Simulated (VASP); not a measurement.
Input of a VASP 6.6.1 run:

File INCAR:

```
ALGO = Fast
EDIFF = 1E-7
ENCUT = 520
GGA = PE
ISIF = 2
ISMEAR = 0
LASPH = T
LCHARG = F
LREAL = F
LWAVE = F
NBANDS = 64
NELM = 80
PREC = Accurate
SIGMA = 0.2
```

File KPOINTS:

```
k-points
0
Gamma
  12 12 1
```

File POSCAR:

```
Cu3Ni2
1.0
    2.5181088413      0.0000000000      0.0000000000
   -1.2590544206      2.1807462261      0.0000000000
    0.0000000000      0.0000000000     20.8588399205
Cu Ni
6 4
Direct
    0.3333333333      0.6666666667      0.9490398866
    0.3333333333      0.6666666667      0.5509601134
    0.3333333333      0.6666666667      0.7500000000
    0.6666666667      0.3333333333      0.0509601134
    0.6666666667      0.3333333333      0.2500000000
    0.6666666667      0.3333333333      0.4490398866
    0.3333333333      0.6666666667      0.1503428780
    0.3333333333      0.6666666667      0.3496571220
    0.6666666667      0.3333333333      0.6503428780
    0.6666666667      0.3333333333      0.8496571220
```

Potentials or basis: VASP PAW PBE potentials, release 64 (Cu, Ni).

Command:

```bash
$ cat potpaw_PBE.64/Cu/POTCAR potpaw_PBE.64/Ni/POTCAR > POTCAR
$ mpirun -np 1 vasp_std > vasp.out
```

Q: Predict the band gap on the k mesh.

A: Zero (bands 53 and 54 overlap by 4.65 eV).

Q: Estimate the pressure.

A: 0.4 GPa.

Q: Predict the largest force.

A: 0.015 eV/Å.

Stress tensor (GPa, compression positive):
```
0.41 0.00 0.00
0.00 0.41 0.00
0.00 0.00 0.33
```

Spin polarisation is off, so any magnetic state and its effect on volume and gap are missing.

The PBE single point behind this (10 atoms in its input) took 9.2 min of wall time on one MPI rank of AMD EPYC 7571. The host was shared, so the time is rough.
